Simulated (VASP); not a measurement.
Runs of VASP 6.6.1 on TaN. The structure is that of space group Fm-3m (No. 225), or close to it. The cells are those of the table. 

```tsv
cell	gap on the mesh (eV)	pressure (GPa)
a = 3.001, b = 3.001, c = 4.244 Å, 4 atoms	none	(a)
a = 3.048, b = 3.048, c = 4.415 Å, 4 atoms	none	9.6
a = 3.140, b = 3.140, c = 4.347 Å, 4 atoms	none	-6.7
a = 3.048, b = 3.048, c = 4.310 Å, 4 atoms	none	19.2
a = 3.140, b = 3.140, c = 4.336 Å, 4 atoms	none	-5.7
a = 3.094, b = 3.094, c = 4.376 Å, 4 atoms	none	1.0
a = 3.140, b = 3.140, c = 4.441 Å, 4 atoms	none	(b)
a = 2.955, b = 2.955, c = 4.179 Å, 4 atoms	none	68.9
```

Alike in all rows: task single point; level PBEsol; potentials or basis VASP PAW PBE potentials, release 64 (Ta_pv, N); no spin polarisation; k mesh 16 × 16 × 12; cutoff (eV) 520; smearing gaussian 0.1 eV.

Question: Estimate the missing entries.

Answer: (a) 41.5; (b) -13.7.

Caveats: the PAW data sets were made with another functional, which shifts forces and pressure a little; spin-orbit coupling is left out, which moves the levels of the heavy elements; the cell stands under pressure (at least some runs); the stress differs along the axes, from -0 to 15 GPa (at least some runs); the stress differs along the axes, from -10 to 1 GPa (at least some runs); the stress differs along the axes, from -10 to 3 GPa (at least some runs); the cell stands under tension (at least some runs).

A k mesh can miss the band edges, and the runs leave out spin-orbit coupling on Ta.

A gap of «none» marks levels without a gap at the run's occupations.

Timing: 8 timed runs behind this (PBEsol single point; inputs of 4 atoms) took 84 s to 2.5 min of wall time each (median 1.7 min), on one MPI rank of Intel Xeon 6975P-C (Granite Rapids) or Intel Xeon Platinum 8559C (Emerald Rapids). Launch command: `mpirun -np 1 vasp_std > vasp.out`. The hosts were shared, so the times are rough.
